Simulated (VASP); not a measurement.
HF:

```xyz
2
Lattice="2.5741 0.0000 0.0000 0.0000 2.5741 0.0000 0.0000 0.0000 2.5741" Properties=species:S:1:pos:R:3 pbc="T T T"
H     0.0000    0.0000    0.0000
F     1.2870    1.2870    1.2870
```

- Program: VASP 6.6.1
- Task: relaxation of cell and atoms
- Functional: PBEsol
- Potentials or basis: VASP PAW PBE potentials, release 64 (H, F)
- Cutoff: 600 eV
- k mesh: 8 × 8 × 8
- Occupations: fermi-dirac, width 0.03 eV
- Spin: no spin polarisation

At the start: pressure -20.7 GPa; volume 8.53 Å³/atom.

Problem. How do energy, volume and symmetry change on relaxing?

Solution. Over 5 steps the energy falls by 239.7 meV/atom and the volume is 5.90 Å³/atom (-30.8 %); space group Pm-3m (No. 221, to 0.1 Å) before and after.

Step by step:
```tsv
step	energy change (eV)	largest force (eV/Å)	pressure (GPa)	volume (Å³)
1	0.0000	0.0000	-20.72	17.06
2	-0.3102	0.0000	-16.73	14.48
3	-0.4689	0.0000	-5.55	12.37
4	-0.4782	0.0000	2.16	11.59
5	-0.4794	0.0000	-0.14	11.80
```

Final structure:
```
H F
1.0
     2.27653    0.00000    0.00000
     0.00000    2.27653    0.00000
     0.00000    0.00000    2.27653
H F
1 1
Direct
  0.00000 0.00000 0.00000
  0.50000 0.50000 0.50000
```

Caveat: the volume moved by over 15 % at a fixed basis, so the end points are rough; the nearest neighbours stand farther apart than a usual bond; the PAW data sets were made with another functional, which shifts forces and pressure a little.

Time and hardware: the PBEsol cell relaxation behind this (2 atoms in its input) took 20 s on one MPI rank of Intel Xeon (Emerald Rapids). Launch command: `mpirun -np 1 vasp_std > vasp.out`. The host was shared with other jobs.
